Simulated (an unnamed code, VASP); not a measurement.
# ScAl2: VASP beside the unnamed code

```
CELL_PARAMETERS angstrom
2.90010 0.00000 0.00000
-1.45005 2.51156 0.00000
0.00000 0.00000 13.64530
ATOMIC_POSITIONS crystal
Sc 0.33333 0.66667 0.33333
Sc 0.33333 0.66667 0.66667
Al 0.33333 0.66667 0.00000
Al 0.66667 0.33333 0.16667
Al 0.66667 0.33333 0.50000
Al 0.66667 0.33333 0.83333
```

Alike in both runs: task single point; functional PBE; k mesh 6 × 6 × 2; occupations gaussian, width 0.1 eV; no spin polarisation.

```csv
,VASP,unnamed code
version,VASP 6.6.1,unnamed code
potentials or method,"VASP PAW PBE potentials, release 64 (Sc_sv, Al), cutoff 520 eV","scalar-relativistic, plane waves, PAW"
valence electrons in the cell,34,34
```

```tsv
	VASP	unnamed code	unnamed code less VASP
gap on the k mesh at the Fermi level (eV)	none	none	-
pressure (GPa)	13.8	13.7	-0.08
traceless stress, the component that is largest in VASP (GPa)	2.28	2.25	-0.027
rms of the force components (eV/Å)	0.249	0.245	-0.0039
```

Atom by atom the forces differ by 0.005 eV/Å (rms over components). A gap of «none» marks a metal or a gap that the smearing closes.

The k mesh is coarse, so the values compare programs but aren't converged.

Cost of the runs:

|  | VASP | unnamed code |
| --- | --- | --- |
| wall time | not given | 1.9 s |
| run on | 1 core | 1 thread |
| processor | Intel Xeon Platinum 8375C (Ice Lake) | Intel Xeon 6975P-C (Granite Rapids) |
| launch command | `mpirun -np 1 vasp_std > vasp.out` | `dft run input.yaml --threads 1 --pin off --max-ram 2560MiB --backend cpu --events-out ev --progress --plain --runs-dir out` |

Each time is that of a single run on a shared host, so it is rough. A run may also have computed things that aren't shown. The unnamed code was a development build.
